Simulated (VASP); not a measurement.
Write the native input for VASP 6.6.1 that does the following.

```
Task                   : single point
Functional             : BLYP
Dispersion             : D3(BJ)
Potentials or basis    : VASP PAW PBE potentials, release 64 (Ba_sv, Ti_sv, O_h)
Cutoff                 : 1340 eV
k mesh                 : 6 × 6 × 6
Occupations            : gaussian, width 0.01 eV
Spin                   : no spin polarisation
Dipole correction      : no
Further INCAR settings : ALGO = Normal; EDIFF = 1e-06; NBANDS = 28
```

The structure of BaTiO3 lies in POSCAR:

```
BaTiO3
1.0
    2.8430292607      1.6414237090      2.3326276406
   -2.8430292607      1.6414237090      2.3326276406
    0.0000000000     -3.2828474179      2.3326276406
Ba Ti O
1 1 3
Direct
   -0.0032500885     -0.0032500885     -0.0032500885
    0.4843381972      0.4843381972      0.4843381972
    0.5101936884      0.5101936884      0.0177245174
    0.0177245174      0.5101936884      0.5101936884
    0.5101936884      0.0177245174      0.5101936884
```

One way to write it, as run:

INCAR

```
SYSTEM = BaTiO3
AGGAC = 1.0
AGGAX = 1.0
ALDAC = 0.0
ALDAX = 1.0
ALGO = Normal
EDIFF = 1E-6
ENCUT = 1340
GGA = B5
GGA_COMPAT = .FALSE.
ISIF = 2
ISMEAR = 0
IVDW = 12
LASPH = .TRUE.
LCHARG = .TRUE.
LELF = .TRUE.
LREAL = .FALSE.
LVHAR = .TRUE.
LWAVE = .FALSE.
NBANDS = 28
NELM = 120
PREC = Accurate
SIGMA = 0.01
VDW_A1 = 0.4298
VDW_A2 = 4.2359
VDW_S6 = 1.0
VDW_S8 = 2.6996
```

KPOINTS

```
k-points
0
G
  6 6 6
  0 0 0
```

Potentials or basis: VASP PAW PBE potentials, release 64 (Ba_sv, Ti_sv, O_h).

The run is started by

```console
$ cat potpaw_PBE.64/Ba_sv/POTCAR potpaw_PBE.64/Ti_sv/POTCAR potpaw_PBE.64/O_h/POTCAR > POTCAR
$ mpirun -np 1 vasp_std > vasp.out
```

It gave:

- Pressure: 1.8 GPa
- Largest force: 0.106 eV/Å
- Band gap on the k mesh: 2.39 eV (least direct gap 2.81 eV)
- Dispersion energy per atom: -0.602 eV

Caveat: the PAW data sets were made with another functional, which shifts forces and pressure a little; spin-orbit coupling is left out, which moves the levels of the heavy elements.

Wall time 3.9 min on 1 thread of Intel(R) Xeon(R) Platinum 8488C (Sapphire Rapids), with other jobs on the host, peak memory 0.49 GiB.
